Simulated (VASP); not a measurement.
# Cs (Im-3m) in VASP: notebook

Cs is run at these levels: PBE; tasks: electric field gradients.

All numbers are computed with VASP 6.6.1; they aren't measurements. Logs are shortened: lines on timing, memory, paths and dates and some standing lists are left out, and cuts for length are marked.

## 1. The cell of the first run

Symmetry: Im-3m, No. 229, cubic system. The conventional cell has a = 6.045 Å, b = 6.045 Å, c = 6.045 Å, α = 90.00°, β = 90.00°, γ = 90.00°.

## 2. Electric field gradients, PBE

Input file INCAR:

```
SYSTEM = Cs
PREC = Accurate ; ENCUT = 520
EDIFF = 1E-8 ; ISMEAR = -1
SIGMA = 0.05 ; LREAL = .False.
LASPH = .True. ; NELM = 80
ALGO = Normal ; ISIF = 2
LWAVE = .False. ; LCHARG = .False.
GGA = PE ; LEFG = .True.
NBANDS = 10
```

Input file KPOINTS:

```
regular mesh
0
Gamma
  3 3 3
  0 0 0
```

Input file POSCAR:

```
Cs
1.0
   -3.0225000000      3.0225000000      3.0225000000
    3.0225000000     -3.0225000000      3.0225000000
    3.0225000000      3.0225000000     -3.0225000000
Cs
1
Direct
    0.0000000000      0.0000000000      0.0000000000
```

Potentials or basis: VASP PAW PBE potentials, release 64 (Cs_sv).

The run is started by

```console
$ cat potpaw_PBE.64/Cs_sv/POTCAR > POTCAR
$ mpirun -np 1 vasp_std > vasp.out
```

OUTCAR:

```text
SYSTEM = Cs
   PREC = Accurate
   ENCUT = 520
   EDIFF = 1E-8
   ISMEAR = -1
   LREAL = .False.
   LASPH = .True.
   NELM = 80
   ISIF = 2
   GGA = PE

 ion  position               nearest neighbor table
   1  0.000  0.000  0.000-

  LATTYP: Found a body centered cubic cell.
 ALAT       =     6.0450000000

  Lattice vectors:

 A1 = (  -3.0225000000,   3.0225000000,   3.0225000000)
 A2 = (   3.0225000000,  -3.0225000000,   3.0225000000)
 A3 = (   3.0225000000,   3.0225000000,  -3.0225000000)

Analysis of symmetry for initial positions (statically):
=====================================================================
 Subroutine PRICEL returns:
 Original cell was already a primitive cell.

 Routine SETGRP: Setting up the symmetry group for a
 body centered cubic supercell.

 Subroutine GETGRP returns: Found 48 space group operations
 (whereof 48 operations were pure point group operations)
 out of a pool of 48 trial point group operations.

The static configuration has the point symmetry O_h .

Analysis of symmetry for dynamics (positions and initial velocities):
=====================================================================
 Subroutine PRICEL returns:
 Original cell was already a primitive cell.

 Routine SETGRP: Setting up the symmetry group for a
 body centered cubic supercell.

 Subroutine GETGRP returns: Found 48 space group operations
 (whereof 48 operations were pure point group operations)
 out of a pool of 48 trial point group operations.

The dynamic configuration has the point symmetry O_h .

 Subroutine INISYM returns: Found 48 space group operations
 (whereof 48 operations are pure point group operations),
 and found     1 'primitive' translations

----------------------------------------------------------------------------------------

                                     Primitive cell

  volume of cell :     110.4483

  direct lattice vectors                    reciprocal lattice vectors
    -3.022500000  3.022500000  3.022500000     0.000000000  0.165425972  0.165425972
     3.022500000 -3.022500000  3.022500000     0.165425972  0.000000000  0.165425972
     3.022500000  3.022500000 -3.022500000     0.165425972  0.165425972  0.000000000

  length of vectors
     5.235123566  5.235123566  5.235123566     0.233947653  0.233947653  0.233947653

  position of ions in fractional coordinates (direct lattice)
     0.000000000  0.000000000  0.000000000

  ion indices of the primitive-cell ions
   primitive index   ion index
                 1           1

----------------------------------------------------------------------------------------

 KPOINTS: regular mesh

Automatic generation of k-mesh.
 Grid dimensions read from file:
 generate k-points for:    3    3    3

 Generating k-lattice:

  Cartesian coordinates                     Fractional coordinates (reciprocal lattice)
     0.000000000  0.055141991  0.055141991     0.333333333  0.000000000  0.000000000
     0.055141991  0.000000000  0.055141991     0.000000000  0.333333333  0.000000000
     0.055141991  0.055141991  0.000000000     0.000000000  0.000000000  0.333333333

  Length of vectors
     0.077982551  0.077982551  0.077982551

  Shift w.r.t. Gamma in fractional coordinates (k-lattice)
     0.000000000  0.000000000  0.000000000

 Subroutine IBZKPT returns following result:
 ===========================================

 Found      4 irreducible k-points:

 Following reciprocal coordinates:
            Coordinates               Weight
  0.000000  0.000000  0.000000      1.000000
  0.333333  0.000000  0.000000     12.000000
  0.333333  0.333333  0.000000      8.000000
 -0.333333  0.333333  0.333333      6.000000
   k-points           NKPTS =      4   k-points in BZ     NKDIM =      4   number of bands    NBANDS=     10
   number of dos      NEDOS =    301   number of ions     NIONS =      1
   total plane-waves  NPLWV =  64000
   dimension x,y,z NGX =    40 NGY =   40 NGZ =   40
   dimension x,y,z NGXF=    80 NGYF=   80 NGZF=   80
   ions per type =               1
   NGX,Y,Z   is equivalent  to a cutoff of  12.70, 12.70, 12.70 a.u.
   NGXF,Y,Z  is equivalent  to a cutoff of  25.40, 25.40, 25.40 a.u.
 SYSTEM =  Cs
   PREC   = accura    normal or accurate (medium, high low for compatibility)
   ISTART =      0    job   : 0-new  1-cont  2-samecut
   ICHARG =      2    charge: 1-file 2-atom 10-const
   ISPIN  =      1    spin polarized calculation?
   LNONCOLLINEAR =      F non collinear calculations
   LSORBIT =      F    spin-orbit coupling
   LASPH  =      T    aspherical Exc in radial PAW
   ENCUT  =  520.0 eV  38.22 Ry    6.18 a.u.   9.73  9.73  9.73*2*pi/ulx,y,z
   NELM   =     80;   NELMIN=  2; NELMDL= -5     # of ELM steps
   EDIFF  = 0.1E-07   stopping-criterion for ELM
   LREAL  =      F    real-space projection
   EDIFFG = 0.1E-06   stopping-criterion for IOM
   NSW    =      0    number of steps for IOM
   IBRION =     -1    ionic relax: 0-MD 1-quasi-New 2-CG
   NFREE  =      0    steps in history (QN), initial steepest desc. (CG)
   ISIF   =      2    stress and relaxation
   ISYM   =      2    0-nonsym 1-usesym 2-fastsym
   POTIM  = 0.5000    time-step for ionic-motion
   TEBEG  =    0.0;   TEEND  =   0.0 temperature during run
   PSTRESS=    0.0 pullay stress
   NELECT =       9.0000    total number of electrons
   NUPDOWN=      -1.0000    fix difference up-down
   EMIN   =  10.00;   EMAX   =-10.00  energy-range for DOS
   EFERMI =   0.00;   METHOD = LEGACY
   ISMEAR =    -1;   SIGMA  =   0.05  broadening in eV -4-tet -1-fermi 0-gaus
   EFERMI_NEDOS =   21; number of points for ismear=-14 and -15
   IALGO  =     38    algorithm
   IMIX   =      4    mixing-type and parameters
     AMIX     =   0.40;   BMIX     =  1.00
     AMIX_MAG =   1.60;   BMIX_MAG =  1.00
  volume/ion in A,a.u.               =     110.45       745.34
  Fermi-wavevector in a.u.,A,eV,Ry     =   0.709746  1.341225  6.853782  0.503739
  Thomas-Fermi vector in A             =   1.796409
   LORBIT       =      0    0 simple, 1 ext, 2 COOP (PROOUT), +10 PAW based schemes
   GGA     = PE    functional components
   LHFCALC =     F    Hartree Fock is set to
   AEXX    =    0.0000 exact exchange contribution
   IVDW    =     0    specifies the selected vdW correction
   LEPSILON=     F    determine dielectric tensor
   LRPA    =     F    only Hartree local field effects (RPA)
 non-spin polarized calculation
  energy-cutoff  :      520.00
  volume of cell :      110.45
 maximum number of plane-waves:      3043
   NGX = 19   NGY = 19   NGZ = 19

 number of electron       8.9999998 magnetization

 Free energy of the ion-electron system (eV)
  ---------------------------------------------------
  ext. energy  EPLUGINS =         0.00000000
  ---------------------------------------------------
  free energy    TOTEN  =        -0.92846896 eV

  energy without entropy =       -0.92209418  energy(sigma->0) =       -0.92528157

 E-fermi :   0.6717     XC(G=0):  -5.5106

 val. band max:       -0.0569060988   @ k =   0.3333   0.0000   0.0000
 cond. band min:       0.7915657703   @ k =  -0.3333   0.3333   0.3333
 fundamental gap:      0.8484718691
 Fermi energy:         0.6716710496

 k-point     1 :       0.0000    0.0000    0.0000
  band No.  band energies     occupation
      1     -23.2849      2.00000
      2     -10.0204      2.00000
      3     -10.0204      2.00000
      4     -10.0204      2.00000
      5      -1.1632      2.00000
      6       3.0709      0.00000
      7       3.0709      0.00000
      8       3.0709      0.00000
      9       3.9593      0.00000
     10       3.9593      0.00000

 k-point     2 :       0.3333    0.0000    0.0000
  band No.  band energies     occupation
      1     -23.2788      2.00000
      2     -10.1396      2.00000
      3     -10.0594      2.00000
      4     -10.0207      2.00000
      5      -0.0569      2.00000
      6       1.9167      0.00000
      7       2.3583      0.00000
      8       3.8957      0.00000
      9       4.0710      0.00000
     10       4.3063      0.00000

 k-point     3 :       0.3333    0.3333    0.0000
  band No.  band energies     occupation
      1     -23.2757      2.00000
      2     -10.1289      2.00000
      3     -10.1289      2.00000
      4     -10.0403      2.00000
      5       1.4091      0.00000
      6       1.4659      0.00000
      7       1.4659      0.00000
      8       3.9958      0.00000
      9       4.1443      0.00000
     10       4.1443      0.00000

 k-point     4 :      -0.3333    0.3333    0.3333
  band No.  band energies     occupation
      1     -23.2737      2.00000
      2     -10.1241      2.00000
      3     -10.1029      2.00000
      4     -10.1029      2.00000
      5       0.7916      0.16667
      6       1.5821      0.00000
      7       3.0271      0.00000
      8       3.0271      0.00000
      9       3.3115      0.00000
     10       4.3591      0.00000

------------------------ aborting loop because EDIFF is reached ----------------------------------------

  FORCE on cell =-STRESS in cart. coord.  units (eV):
  Direction    XX          YY          ZZ          XY          YZ          ZX
  --------------------------------------------------------------------------------------
  -------------------------------------------------------------------------------------
  Total        0.0270794      0.0270794      0.0270794     -0.0000000     -0.0000000      0.0000000
  in kB        0.3928168      0.3928168      0.3928168     -0.0000000     -0.0000000      0.0000000
  external PRESSURE =       0.3928168 kB  Pullay stress =       0.0000000 kB

 VOLUME and BASIS-vectors are now :
 -----------------------------------------------------------------------------
  energy-cutoff  :      520.00
  volume of cell :      110.45
      direct lattice vectors                 reciprocal lattice vectors
    -3.022500000  3.022500000  3.022500000     0.000000000  0.165425972  0.165425972
     3.022500000 -3.022500000  3.022500000     0.165425972  0.000000000  0.165425972
     3.022500000  3.022500000 -3.022500000     0.165425972  0.165425972  0.000000000

 POSITION                                       TOTAL-FORCE (eV/Angst)
 -----------------------------------------------------------------------------------
      0.00000      0.00000      0.00000         0.000000     -0.000000     -0.000000
 -----------------------------------------------------------------------------------
    total drift:                               -0.000000     -0.000000     -0.000000

  FREE ENERGIE OF THE ION-ELECTRON SYSTEM (eV)
  ---------------------------------------------------
  free  energy   TOTEN  =        -0.9284689560 eV

  energy  without entropy=       -0.9220941795  energy(sigma->0) =       -0.92528157

 Electric field gradients (V/A^2)
---------------------------------------------------------------------
 ion       V_xx      V_yy      V_zz      V_xy      V_xz      V_yz
---------------------------------------------------------------------
   1      -0.000    -0.000    -0.000    -0.000    -0.000    -0.000
---------------------------------------------------------------------

 Electric field gradients after diagonalization (V/A^2)
 (convention: |V_zz| > |V_xx| > |V_yy|)
----------------------------------------------------------------------
 ion       V_xx      V_yy      V_zz     asymmetry (V_yy - V_xx)/ V_zz
----------------------------------------------------------------------
   1       0.000     0.000    -0.001       0.000
----------------------------------------------------------------------

           NMR quadrupolar parameters

 Cq : quadrupolar parameter    Cq=e*Q*V_zz/h
 eta: asymmetry parameters     (V_yy - V_xx)/ V_zz
 Q  : nuclear electric quadrupole moment in mb (millibarn)
----------------------------------------------------------------------
 ion       Cq(MHz)       eta       Q (mb)
----------------------------------------------------------------------
   1      -0.000       0.000       1.000
----------------------------------------------------------------------
```

Wall time 4.2 s (1 thread of Intel Xeon 6975P-C (Granite Rapids), shared host); peak memory 0.22 GiB.

What came out:

```
Free energy                             : -0.9285 eV
Pressure                                : 0.0 GPa
Band gap on the k mesh                  : zero (an odd number of electrons rules out a gap without spin polarisation)
Largest electric field gradient by atom : under 0.05 V/Å² on every atom
```

Levels at points of the mesh, in eV from the Fermi level:
```csv
k point,band 1,band 2,band 3,band 4,band 5,band 6,band 7,band 8
"(0.00, 0.00, 0.00)",-23.96,-10.69,-10.69,-10.69,-1.83,2.40,2.40,2.40
```

Caveat: the k points lie up to 0.49 Å⁻¹ apart, too coarse for converged energies and pressures of a metal; spin-orbit coupling is left out, which moves the levels of the heavy elements.

(Continued in part 2 of 2.)

The gap in the log of VASP goes by the Fermi energy; the results here count the filled bands.